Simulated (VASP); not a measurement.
ZnO2: single point with LDA

The system is ZnO2.

```xyz
12
Lattice="4.8523 0.3027 0.3027 0.3027 4.8523 0.3027 0.3027 0.3027 4.8523" Properties=species:S:1:pos:R:3 pbc="T T T"
Zn    0.3027    2.5775    2.5775
Zn    2.5775    2.5775    0.3027
Zn    2.5775    0.3027    2.5775
Zn    0.0000    0.0000    0.0000
O     2.3038    0.8260    4.5786
O     0.8260    4.5786    2.3038
O     4.5786    2.3038    0.8260
O     3.2069    3.2069    3.2069
O     2.2508    2.2508    2.2508
O     0.8791    3.1539    4.6317
O     4.6317    0.8791    3.1539
O     3.1539    4.6317    0.8791
```

```yaml
Program: VASP 6.6.1
Task: single point
Functional: LDA
Potentials_or_basis: VASP PAW LDA potentials, release 64 (Zn, O)
Cutoff: 600 eV
k_mesh: 6 × 6 × 6
Occupations: gaussian, width 0.05 eV
Spin: no spin polarisation
```

```json
{
  "Pressure": "-0.5 GPa",
  "Largest force": "1.561 eV/Å",
  "Band gap on the k mesh": "zero (bands 48 and 49 overlap by 0.21 eV)"
}
```

Forces on the atoms (eV/Å):
```
Zn   0.000  0.000  0.000
Zn   0.000  0.000  0.000
Zn   0.000  0.000  0.000
Zn   0.000  0.000  0.000
O   -0.763  1.074 -0.838
O    1.074 -0.838 -0.763
O   -0.838 -0.763  1.074
O   -0.628 -0.628 -0.628
O    0.628  0.628  0.628
O    0.838  0.763 -1.074
O   -1.074  0.838  0.763
O    0.763 -1.074  0.838
```

Stress tensor (GPa, compression positive):
```
 -0.47 -11.48 -11.48
-11.48  -0.47 -11.48
-11.48 -11.48  -0.47
```

Levels at points of the mesh, in eV from the Fermi level:
```csv
k point,band 46,band 47,band 48,band 49,band 50,band 51
"(0.00, 0.00, 0.00)",-0.47,0.07,0.07,0.23,2.60,4.08
"(0.50, 0.00, 0.00)",-1.17,-0.47,-0.03,0.09,2.89,3.40
"(0.50, 0.50, 0.00)",-1.34,-1.15,-1.06,0.26,3.34,3.34
"(0.50, 0.50, 0.50)",-1.89,-1.55,-1.55,0.70,3.73,4.58
```

It took 6.9 min on 1 thread of Oxide Virtual Turin-like Processor, on a shared host, peak memory 0.32 GiB.

Caveat: semilocal functionals underestimate gaps, and a narrow one can read as zero; forces of over 1 eV/Å act on the atoms, so gaps and moduli don't describe the material at rest.
